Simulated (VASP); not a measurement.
CdTe, 6 atoms in the cell. It takes space group P3_121 (No. 152, trigonal). Conventional cell: a = 4.503 Å, b = 4.503 Å, c = 10.362 Å, α = 90.00°, β = 90.00°, γ = 120.00°. Cd (site symmetry 2) has 4 Te at 2.81 to 2.92 Å within 3.7 Å. Te (site symmetry 2) has 4 Cd at 2.81 to 2.92 Å within 3.7 Å. 

| Property | Result |
| --- | --- |
| Program | VASP 6.6.1 |
| Task | single point |
| Functional | PBE |
| Potentials or basis | VASP PAW PBE potentials, release 64 (Cd, Te) |
| Cutoff | 520 eV |
| k mesh | 12 × 12 × 4 |
| Occupations | gaussian, width 0.1 eV |
| Spin | no spin polarisation |
| Dipole correction | no |
| Further INCAR settings | ALGO = Normal; EDIFF = 1e-06; NBANDS = 36 |

Potentials or basis: VASP PAW PBE potentials, release 64 (Cd, Te).

Command:

```bash
$ cat potpaw_PBE.64/Cd/POTCAR potpaw_PBE.64/Te/POTCAR > POTCAR
$ mpirun -np 1 vasp_std > vasp.out
```

Hardware: 1 thread of Intel Xeon 8259CL (shared host).

Question: Estimate the wall time of this run.

Answer: It took 8.7 min on 1 thread of Intel Xeon 8259CL, on a shared host, peak memory 0.55 GiB. Counts: scf iterations 14, k points 69.
